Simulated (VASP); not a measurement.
## In: single point with r2SCAN

In:

```
In
1.0
     5.38161    0.00000    0.00000
    -2.69081    4.66061    0.00000
     0.00000    0.00000    3.32898
In
3
Cartesian
  2.6908 4.6606 0.0000
  0.0000 3.1071 1.6645
  2.6908 1.5535 1.6645
```

This isn't the form of In at room conditions, which is tetragonal.

| Property | Result |
| --- | --- |
| Program | VASP 6.6.1 |
| Task | single point |
| Functional | r2SCAN |
| Potentials or basis | VASP PAW PBE potentials, release 64 (In_d) |
| Cutoff | 520 eV |
| k mesh | 8 × 8 × 11 |
| Occupations | fermi-dirac, width 0.1 eV |
| Spin | no spin polarisation |

| Property | Result |
| --- | --- |
| Pressure | -1.3 GPa |
| Band gap on the k mesh | zero (an odd number of electrons rules out a gap without spin polarisation) |

Levels at points of the mesh, in eV from the Fermi level:
```
           k point  band 16  band 17  band 18  band 19  band 20  band 21  band 22  band 23
(0.00, 0.00, 0.00)    -9.66    -2.90    -2.63    -1.04    -1.04    -0.89    -0.89     4.67
(0.50, 0.00, 0.00)    -7.69    -7.66    -4.04    -3.19     3.57     3.73     4.81     5.00
```

It took 11 min on 1 thread of Oxide Virtual Turin-like Processor (shared host), peak memory 0.24 GiB.

Caveat: the PAW data sets were made with another functional, which shifts forces and pressure a little; spin-orbit coupling is left out, which moves the levels of the heavy elements.
